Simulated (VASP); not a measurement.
Wanted: the native input for a VASP 6.6.1 run.

| Quantity | Value |
| --- | --- |
| Task | single point |
| Functional | PBE |
| Potentials or basis | VASP PAW PBE potentials, release 64 (Co, Pt, O) |
| Cutoff | 520 eV |
| k mesh | 12 × 12 × 2 |
| Occupations | gaussian, width 0.1 eV |
| Spin | no spin polarisation |
| Dipole correction | no |
| Further INCAR settings | ALGO = Normal; EDIFF = 1e-06; NBANDS = 58 |

The structure of CoPtO2 lies in POSCAR:

```
CoPtO2
1.0
    3.0260773526      0.0000000000      0.0000000000
   -1.5130386763      2.6206598612      0.0000000000
    0.0000000000      0.0000000000     17.2394568676
Co Pt O
3 3 6
Direct
    0.6666666667      0.3333333333      0.8333333333
    0.3333333333      0.6666666667      0.1666666667
    0.0000000000      0.0000000000      0.5000000000
    0.0000000000      0.0000000000      0.0000000000
    0.6666666667      0.3333333333      0.3333333333
    0.3333333333      0.6666666667      0.6666666667
    0.0000000000      0.0000000000      0.8860600989
    0.3333333333      0.6666666667      0.7806065678
    0.6666666667      0.3333333333      0.2193934322
    0.0000000000      0.0000000000      0.1139399011
    0.3333333333      0.6666666667      0.5527267655
    0.6666666667      0.3333333333      0.4472732345
```

This cell differs from its parent crystal: biaxial strain in the a-b plane: +6.0 %.

These files were run (other wordings do the same):

INCAR

```
PREC     = Accurate       # precision mode
ENCUT    = 520            # plane-wave cutoff, eV
EDIFF    = 1E-6           # SCF threshold, eV
ISMEAR   = 0              # smearing method
SIGMA    = 0.1            # smearing width, eV
LREAL    = False          # projectors in reciprocal space
LASPH    = True           # aspherical terms in the spheres
NELM     = 100            # most SCF steps
ALGO     = Normal         # electronic algorithm
ISIF     = 2              # what is computed and relaxed
LWAVE    = False          # write WAVECAR
LCHARG   = False          # write CHGCAR
GGA      = PE             # functional
NBANDS   = 58             # bands
```

KPOINTS

```
Automatic mesh
0
Gamma
  12 12 2
```

Potentials or basis: VASP PAW PBE potentials, release 64 (Co, Pt, O).

Run with:

```bash
$ cat potpaw_PBE.64/Co/POTCAR potpaw_PBE.64/Pt/POTCAR potpaw_PBE.64/O/POTCAR > POTCAR
$ mpirun -np 1 vasp_std > vasp.out
```

Results of the run:

The pressure is -9.2 GPa and the largest force is 0.533 eV/Å. The band gap on the k mesh is zero (an odd number of electrons rules out a gap without spin polarisation).

Caveat: the cell differs from its parent crystal (biaxial strain in the a-b plane: +6.0 %); the stress differs along the axes, from -18 to 8 GPa; spin-orbit coupling is left out, which moves the levels of the heavy elements; an odd number of electrons without spin polarisation forces a metal; a magnetic or distorted state may lie lower; the run has no spin polarisation; semilocal functionals often make such compounds metallic where correlation or magnetic order opens a gap, which also shifts bond lengths.

Wall time 3.6 min on 1 thread of Intel(R) Xeon(R) 6975P-C (Granite Rapids), on a shared host, peak memory 0.39 GiB.
